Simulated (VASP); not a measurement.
# AlN (P6_3mc) in VASP: notebook

Runs on AlN. Level: LDA. Tasks: single point.

Everything below comes from runs of VASP 6.6.1. Logs are shortened: lines on timing, memory, paths and dates and some standing lists are left out, and cuts for length are marked.

### 1 The cell of the first run

The structure is hexagonal, space group P6_3mc (No. 186). Conventional cell: a = 3.013 Å, b = 3.013 Å, c = 4.786 Å, α = 90.00°, β = 90.00°, γ = 120.00°. Al (site symmetry 3m) has 4 N at 1.83 to 1.84 Å within 2.4 Å. N (site symmetry 3m) has 4 Al at 1.83 to 1.84 Å within 2.4 Å.

### 2 Single point, LDA

The input, INCAR:

```
SYSTEM = AlN
PREC = Accurate
ENCUT = 600
EDIFF = 1E-6
ISMEAR = 0
SIGMA = 0.02
LREAL = .FALSE.
LASPH = .TRUE.
NELM = 120
ALGO = Normal
ISIF = 2
LWAVE = .FALSE.
LCHARG = .TRUE.
LELF = .TRUE.
LVHAR = .TRUE.
NBANDS = 16
GGA_COMPAT = .FALSE.
```

The input, KPOINTS:

```
regular mesh
0
G
  9 9 6
  0 0 0
```

The input, POSCAR:

```
AlN
1.0
    3.0133758501      0.0000000000      0.0000000000
   -1.5066879251      2.6096600374      0.0000000000
    0.0000000000      0.0000000000      4.7864967768
Al N
2 2
Direct
    0.3333333333      0.6666666667     -0.0021108802
    0.6666666667      0.3333333333      0.4978891198
    0.3333333333      0.6666666667      0.3821108802
    0.6666666667      0.3333333333      0.8821108802
```

Potentials or basis: VASP PAW LDA potentials, release 64 (Al, N).

On the command line:

```console
$ cat potpaw_LDA.64/Al/POTCAR potpaw_LDA.64/N/POTCAR > POTCAR
$ mpirun -np 1 vasp_std > vasp.out
```

OUTCAR:

```text
SYSTEM = AlN
   PREC = Accurate
   ENCUT = 600
   EDIFF = 1E-6
   ISMEAR = 0
   LREAL = .FALSE.
   LASPH = .TRUE.
   NELM = 120
   ISIF = 2

 ion  position               nearest neighbor table
   1  0.333  0.667  0.998-   4 1.83   4 1.83   4 1.83   3 1.84   2 2.96   2 2.96   2 2.96   2 2.96
                             2 2.96   2 2.96
   2  0.667  0.333  0.498-   3 1.83   3 1.83   3 1.83   4 1.84   1 2.96   1 2.96   1 2.96   1 2.96
                             1 2.96   1 2.96
   3  0.333  0.667  0.382-   2 1.83   2 1.83   2 1.83   1 1.84
   4  0.667  0.333  0.882-   1 1.83   1 1.83   1 1.83   2 1.84

  LATTYP: Found a hexagonal cell.
 ALAT       =     3.0133758501
 C/A-ratio  =     1.5884167840

  Lattice vectors:

 A1 = (   3.0133758501,   0.0000000000,   0.0000000000)
 A2 = (  -1.5066879251,   2.6096600374,   0.0000000000)
 A3 = (   0.0000000000,   0.0000000000,   4.7864967768)

Analysis of symmetry for initial positions (statically):
=====================================================================
 Subroutine PRICEL returns:
 Original cell was already a primitive cell.

 Routine SETGRP: Setting up the symmetry group for a
 hexagonal supercell.

 Subroutine GETGRP returns: Found 12 space group operations
 (whereof  6 operations were pure point group operations)
 out of a pool of 24 trial point group operations.

The static configuration has the point symmetry C_3v.
 The point group associated with its full space group is C_6v.

Analysis of symmetry for dynamics (positions and initial velocities):
=====================================================================
 Subroutine PRICEL returns:
 Original cell was already a primitive cell.

 Routine SETGRP: Setting up the symmetry group for a
 hexagonal supercell.

 Subroutine GETGRP returns: Found 12 space group operations
 (whereof  6 operations were pure point group operations)
 out of a pool of 24 trial point group operations.

The dynamic configuration has the point symmetry C_3v.
 The point group associated with its full space group is C_6v.

 Subroutine INISYM returns: Found 12 space group operations
 (whereof  6 operations are pure point group operations),
 and found     1 'primitive' translations

----------------------------------------------------------------------------------------

                                     Primitive cell

  volume of cell :      37.6405

  direct lattice vectors                    reciprocal lattice vectors
     3.013375850  0.000000000  0.000000000     0.331853725  0.191595837  0.000000000
[... 89 lines left out ...]
   NELM   =    120;   NELMIN=  2; NELMDL= -5     # of ELM steps
   EDIFF  = 0.1E-05   stopping-criterion for ELM
   LREAL  =      F    real-space projection
   EDIFFG = 0.1E-04   stopping-criterion for IOM
   NSW    =      0    number of steps for IOM
   IBRION =     -1    ionic relax: 0-MD 1-quasi-New 2-CG
   NFREE  =      0    steps in history (QN), initial steepest desc. (CG)
   ISIF   =      2    stress and relaxation
   ISYM   =      2    0-nonsym 1-usesym 2-fastsym
   POTIM  = 0.5000    time-step for ionic-motion
   TEBEG  =    0.0;   TEEND  =   0.0 temperature during run
   PSTRESS=    0.0 pullay stress
   NELECT =      16.0000    total number of electrons
   NUPDOWN=      -1.0000    fix difference up-down
   EMIN   =  10.00;   EMAX   =-10.00  energy-range for DOS
   EFERMI =   0.00;   METHOD = LEGACY
   ISMEAR =     0;   SIGMA  =   0.02  broadening in eV -4-tet -1-fermi 0-gaus
   EFERMI_NEDOS =   21; number of points for ismear=-14 and -15
   IALGO  =     38    algorithm
   IMIX   =      4    mixing-type and parameters
     AMIX     =   0.40;   BMIX     =  1.00
     AMIX_MAG =   1.60;   BMIX_MAG =  1.00
  volume/ion in A,a.u.               =       9.41        63.50
  Fermi-wavevector in a.u.,A,eV,Ry     =   1.230920  2.326101 20.615058  1.515164
  Thomas-Fermi vector in A             =   2.365750
   LORBIT       =      0    0 simple, 1 ext, 2 COOP (PROOUT), +10 PAW based schemes
   GGA     = CA    functional components
   LHFCALC =     F    Hartree Fock is set to
   AEXX    =    0.0000 exact exchange contribution
   IVDW    =     0    specifies the selected vdW correction
   LEPSILON=     F    determine dielectric tensor
   LRPA    =     F    only Hartree local field effects (RPA)
 non-spin polarized calculation
 Gauss-broadening in eV      SIGMA  =   0.02
  energy-cutoff  :      600.00
  volume of cell :       37.64
 maximum number of plane-waves:      1284
   NGX = 13   NGY = 13   NGZ = 19

 number of electron      15.9999999 magnetization

 Free energy of the ion-electron system (eV)
  ---------------------------------------------------
  ext. energy  EPLUGINS =         0.00000000
  ---------------------------------------------------
  free energy    TOTEN  =       -32.63712634 eV

  energy without entropy =      -32.63712634  energy(sigma->0) =      -32.63712634

 E-fermi :   7.1489     XC(G=0): -11.7058

 val. band max:        7.0109161448   @ k =   0.0000   0.0000   0.0000
 cond. band min:      11.9212972074   @ k =   0.3333   0.3333   0.0000
 fundamental gap:      4.9103810626
 Fermi energy:         7.1489499642

 k-point     1 :       0.0000    0.0000    0.0000
  band No.  band energies     occupation
      1      -8.7484      2.00000
      2      -6.1449      2.00000
      3       0.4354      2.00000
      4       5.9702      2.00000
      5       5.9702      2.00000
      6       6.6712      2.00000
[... 433 lines left out ...]
      3       1.6965      2.00000
      4       2.5107      2.00000
      5       2.5107      2.00000
      6       3.9598      2.00000
[... 8 lines left out ...]
     15      20.4701      0.00000
     16      23.2096      0.00000

 [... further k-points ...]
[... 5 lines left out ...]
  --------------------------------------------------------------------------------------
  -------------------------------------------------------------------------------------
  Total        4.9109028      4.9109028      4.8964789     -0.0000000      0.0000000      0.0000000
  in kB      209.0339921    209.0339921    208.4200323     -0.0000000      0.0000000      0.0000000
  external PRESSURE =     208.8293388 kB  Pullay stress =       0.0000000 kB

 VOLUME and BASIS-vectors are now :
 -----------------------------------------------------------------------------
  energy-cutoff  :      600.00
  volume of cell :       37.64
      direct lattice vectors                 reciprocal lattice vectors
     3.013375850  0.000000000  0.000000000     0.331853725  0.191595837  0.000000000
    -1.506687925  2.609660037  0.000000000     0.000000000  0.383191675  0.000000000
     0.000000000  0.000000000  4.786496777     0.000000000  0.000000000  0.208921064

 POSITION                                       TOTAL-FORCE (eV/Angst)
 -----------------------------------------------------------------------------------
     -0.00000      1.73977      4.77639        -0.000000     -0.000000     -0.001412
      1.50669      0.86989      2.38314         0.000000      0.000000     -0.001412
     -0.00000      1.73977      1.82897        -0.000000      0.000000      0.001412
      1.50669      0.86989      4.22222         0.000000     -0.000000      0.001412
 -----------------------------------------------------------------------------------
    total drift:                               -0.000000      0.000000      0.000776

  FREE ENERGIE OF THE ION-ELECTRON SYSTEM (eV)
  ---------------------------------------------------
  free  energy   TOTEN  =       -32.6371263446 eV

  energy  without entropy=      -32.6371263446  energy(sigma->0) =      -32.63712634
```

stdout:

```text
POSCAR found type information on POSCAR AlN
 POSCAR found :  2 types and       4 ions
 scaLAPACK will be used
 LDA part: xc-table for (Slater(with rela. corr.)+CA(PZ))
 , standard interpolation
 POSCAR, INCAR and KPOINTS ok, starting setup
 FFT: planning ... GRIDC
 FFT: planning ... GRID_SOFT
 FFT: planning ... GRID
 WAVECAR not read
 entering main loop
```

Wall time 34 s (1 thread of Intel Xeon 8481C, shared host); peak memory 0.15 GiB.

Results:

```yaml
Free_energy: -32.6371 eV
Pressure: 20.9 GPa
Band_gap_on_the_k_mesh: 4.91 eV (least direct gap 5.12 eV)
```

Levels at points of the mesh, in eV from the valence-band top:
| k point | band 6 | band 7 | band 8 | band 9 | band 10 | band 11 |
| --- | --- | --- | --- | --- | --- | --- |
| (0.00, 0.00, 0.00) | -0.34 | -0.34 | 0.00 | 5.12 | 7.33 | 11.34 |
| (0.00, 0.00, 0.50) | -0.70 | -0.70 | -0.70 | 7.26 | 7.26 | 10.98 |

Caveat: the cell stands under pressure. A hybrid or GW would open this gap; LDA tends to underestimate it.

### 3 Single point, LDA

The input, INCAR:

```
SYSTEM = AlN
  PREC = Accurate
  ENCUT = 600
  EDIFF = 1E-6
  ISMEAR = 0
  SIGMA = 0.02
  LREAL = .False.
  LASPH = .True.
  NELM = 120
  ALGO = Normal
  ISIF = 2
  LWAVE = .False.
  LCHARG = .False.
  GGA = CA
  NBANDS = 16
  GGA_COMPAT = .False.
```

The input, KPOINTS:

```
regular mesh
0
Gamma
  9 9 6
  0 0 0
```

POSCAR is that of step 2.

Potentials or basis: VASP PAW LDA potentials, release 64 (Al, N).

On the command line:

```console
$ cat potpaw_LDA.64/Al/POTCAR potpaw_LDA.64/N/POTCAR > POTCAR
$ mpirun -np 1 vasp_std > vasp.out
```

It took 22 s on 1 thread of Intel Xeon (Emerald Rapids), shared host; peak memory 0.15 GiB.

Results (log left out):

| Quantity | Value |
| --- | --- |
| Free energy | -32.6371 eV |
| Pressure | 20.9 GPa |
| Band gap on the k mesh | 4.91 eV (least direct gap 5.12 eV) |

Levels at points of the mesh, in eV from the valence-band top:
```
           k point  band 6  band 7  band 8  band 9  band 10  band 11
(0.00, 0.00, 0.00)   -0.34   -0.34    0.00    5.12     7.33    11.34
(0.00, 0.00, 0.50)   -0.70   -0.70   -0.70    7.26     7.26    10.98
```

Caveat: the cell stands under pressure.

[end of part 1 of 2]
